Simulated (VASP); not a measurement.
Wanted: the native input for a VASP 6.6.1 run.

| Item | Value |
| --- | --- |
| Task | single point |
| Functional | HSE06 |
| Potentials or basis | VASP PAW PBE potentials, release 64 (N, As, B) |
| Cutoff | 520 eV |
| k mesh | 6 × 6 × 2 |
| Occupations | fermi-dirac, width 0.02 eV |
| Spin | no spin polarisation |
| Dipole correction | no |
| Grid for exact exchange (PRECFOCK) | Fast |
| Further INCAR settings | ALGO = Normal; EDIFF = 1e-07; NBANDS = 21 |
| Share of exact exchange | 0.25 |
| Screening parameter | 0.2079 1/Å |

B3As2N:

```xyz
6
Lattice="3.1723 0.0000 0.0000 -1.5862 2.7473 0.0000 0.0000 0.0000 7.6938" Properties=species:S:1:pos:R:3 pbc="T T T"
N     0.0000    0.0000   -0.0846
As    0.0000    1.8315    2.4659
As    1.5862    0.9158    5.2547
B     0.0000    1.8315    0.4226
B     1.5862    0.9158    3.2070
B     0.0000    0.0000    6.0455
```

One way to write it, as run:

POSCAR

```
B3As2N
1.0
    3.1723317745      0.0000000000      0.0000000000
   -1.5861658872      2.7473199060      0.0000000000
    0.0000000000      0.0000000000      7.6938075173
N As B
1 2 3
Direct
    0.0000000000      0.0000000000     -0.0110000701
    0.3333333333      0.6666666667      0.3204996470
    0.6666666667      0.3333333333      0.6829839771
    0.3333333333      0.6666666667      0.0549325032
    0.6666666667      0.3333333333      0.4168232182
    0.0000000000      0.0000000000      0.7857607246
```

INCAR.step1

```
SYSTEM = B3As2N
PREC = Accurate ; ENCUT = 520
EDIFF = 1E-5 ; ISMEAR = -1
SIGMA = 0.02 ; LREAL = .False.
LASPH = .True. ; NELM = 60
ALGO = Normal ; ISIF = 2
LWAVE = .True. ; NBANDS = 21
GGA = PE
```

INCAR.step2

```
SYSTEM = B3As2N
PREC = Accurate ; ENCUT = 520
EDIFF = 1E-7 ; ISMEAR = -1
SIGMA = 0.02 ; LREAL = .False.
LASPH = .True. ; NELM = 60
ALGO = Normal ; ISIF = 2
LWAVE = .False. ; LCHARG = .True.
GGA = PE ; LHFCALC = .True.
HFSCREEN = 0.2079 ; PRECFOCK = Fast
LELF = .True. ; LVHAR = .True.
NBANDS = 21 ; ISTART = 1
```

KPOINTS

```
Automatic mesh
0
Gamma
  6 6 2
  0 0 0
```

Potentials or basis: VASP PAW PBE potentials, release 64 (N, As, B).

Launch:

```bash
$ cat potpaw_PBE.64/N/POTCAR potpaw_PBE.64/As/POTCAR potpaw_PBE.64/B/POTCAR > POTCAR
$ cp INCAR.step1 INCAR
$ mpirun -np 1 vasp_std > vasp.out
$ cp INCAR.step2 INCAR
$ mpirun -np 1 vasp_std > vasp.out
```

It gave:

- Pressure: -1.8 GPa
- Largest force: 0.191 eV/Å
- Band gap on the k mesh: 0.37 eV

Caveat: the PAW data sets were made with another functional, which shifts forces and pressure a little.

Run time: 20 min on 1 thread of Intel(R) Xeon(R) Processor (Emerald Rapids), with other jobs on the host, peak memory 0.31 GiB.
